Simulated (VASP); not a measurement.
Here is a VASP 6.6.1 calculation.

Contents of INCAR:

```
SYSTEM = Zr
  PREC = Accurate
  ENCUT = 500
  EDIFF = 1E-6
  ISMEAR = 1
  SIGMA = 0.1
  LREAL = .FALSE.
  LASPH = .TRUE.
  NELM = 120
  ALGO = Normal
  ISIF = 2
  LWAVE = .FALSE.
  LCHARG = .FALSE.
  GGA = PS
  NBANDS = 19
  GGA_COMPAT = .FALSE.
```

The input KPOINTS:

```
regular mesh
0
G
  8 8 5
  0 0 0
```

POSCAR

```
Zr
1.0
    3.1785404358      0.0000000000      0.0000000000
   -1.5892702179      2.7526967644      0.0000000000
    0.0000000000      0.0000000000      5.1412695522
Zr
2
Direct
    0.3333333333      0.6666666667      0.2500000000
    0.6666666667      0.3333333333      0.7500000000
```

Potentials or basis: VASP PAW PBE potentials, release 64 (Zr_sv).

Command:

```sh
$ cat potpaw_PBE.64/Zr_sv/POTCAR > POTCAR
$ mpirun -np 1 vasp_std > vasp.out
```

(1) Predict the pressure.

(2) Estimate the band gap on the k mesh.

Answers

(1) 0.1 GPa.

(2) zero (bands 12 and 13 overlap by 1.16 eV).

Caveat: the PAW data sets were made with another functional, which shifts forces and pressure a little.

The PBEsol single point behind this (2 atoms in its input) took 11 s on one MPI rank of Intel Xeon 8481C. The host was shared with other jobs.
